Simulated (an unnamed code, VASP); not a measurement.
**NbAs in VASP and in the unnamed code**

```
Nb As
1.0
    -1.76796    1.76796    5.98249
     1.76796   -1.76796    5.98249
     1.76796    1.76796   -5.98249
Nb As
2 2
Direct
  0.00000 0.00000 0.00000
  0.75000 0.25000 0.50000
  0.41600 0.41600 0.00000
  0.16600 0.66600 0.50000
```

Alike in both runs: task single point; functional r2SCAN; k mesh 11 × 11 × 11; occupations methfessel-paxton of order 1, width 0.1 eV; no spin polarisation.

|  | VASP | unnamed code |
| --- | --- | --- |
| version | VASP 6.6.1 | unnamed code |
| potentials or method | VASP PAW PBE potentials, release 64 (Nb_sv, As), cutoff 520 eV | plane waves, PAW |
| valence electrons in the cell | 36 | 56 |

VASP gave:

- pressure (GPa): -9.4
- traceless stress, the component that is largest in VASP (GPa): 1.80

Task: What did the unnamed code give for the same quantities?

Result: Pressure (GPa): -9.3; traceless stress, the component that is largest in VASP (GPa): 1.81.

VASP's potentials were made for PBE, not for r2SCAN. The functional is the same, so the differences come from potentials, cutoffs and numerics. VASP's potentials hold 36 valence electrons a cell and the unnamed code's 56, so a difference there can come from the potentials and not from the codes.
